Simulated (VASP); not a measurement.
The system is Tc.

```
Tc
1.0
     2.73936    0.00000    0.00000
    -1.36968    2.37235    0.00000
     0.00000    0.00000    8.76968
Tc
4
Direct
  0.00000 0.00000 0.00000
  0.33333 0.66667 0.25000
  0.00000 0.00000 0.50000
  0.66667 0.33333 0.75000
```

* Program: VASP 6.6.1
* Task: relaxation of cell and atoms
* Functional: LDA
* Potentials or basis: VASP PAW LDA potentials, release 64 (Tc_pv)
* Cutoff: 500 eV
* k mesh: 10 × 10 × 3
* Occupations: methfessel-paxton, width 0.05 eV
* Spin: no spin polarisation

At the start: pressure -10.6 GPa; volume 14.25 Å³/atom.

Task: How do energy, volume and symmetry change on relaxing?

Result: Over 9 steps the energy falls by 15.8 meV/atom and the volume is 13.79 Å³/atom (-3.2 %); space group P6_3/mmc (No. 194, to 0.1 Å) before and after.

The path:
```csv
step,energy change (eV),largest force (eV/Å),pressure (GPa),volume (Å³)
1,0.0000,0.0000,-10.58,56.99
2,0.6822,0.0000,47.03,49.58
3,-0.0625,0.0000,-0.50,55.24
4,-0.0626,0.0000,-0.04,55.17
5,-0.0626,0.0000,0.18,55.13
6,-0.0630,0.0000,0.17,55.13
7,-0.0631,0.0000,0.18,55.13
8,-0.0631,0.0000,-0.42,55.23
9,-0.0632,0.0000,-0.01,55.16
```

Final structure:
```yaml
crystal:
  lattice:
    - [2.70542, 0.00000, 0.00000]
    - [-1.35271, 2.34296, 0.00000]
    - [0.00000, 0.00000, 8.70231]
  atoms:
    - { symbol: Tc, position: [0.00000, 0.00000, 0.00000] }
    - { symbol: Tc, position: [0.33333, 0.66667, 0.25000] }
    - { symbol: Tc, position: [0.00000, 0.00000, 0.50000] }
    - { symbol: Tc, position: [0.66667, 0.33333, 0.75000] }
```

The LDA cell relaxation behind this (4 atoms in its input) needed 4.9 min on one MPI rank of Intel Xeon 8481C. Launch command: `mpirun -np 1 vasp_std > vasp.out`. The host was shared, so the time is rough.
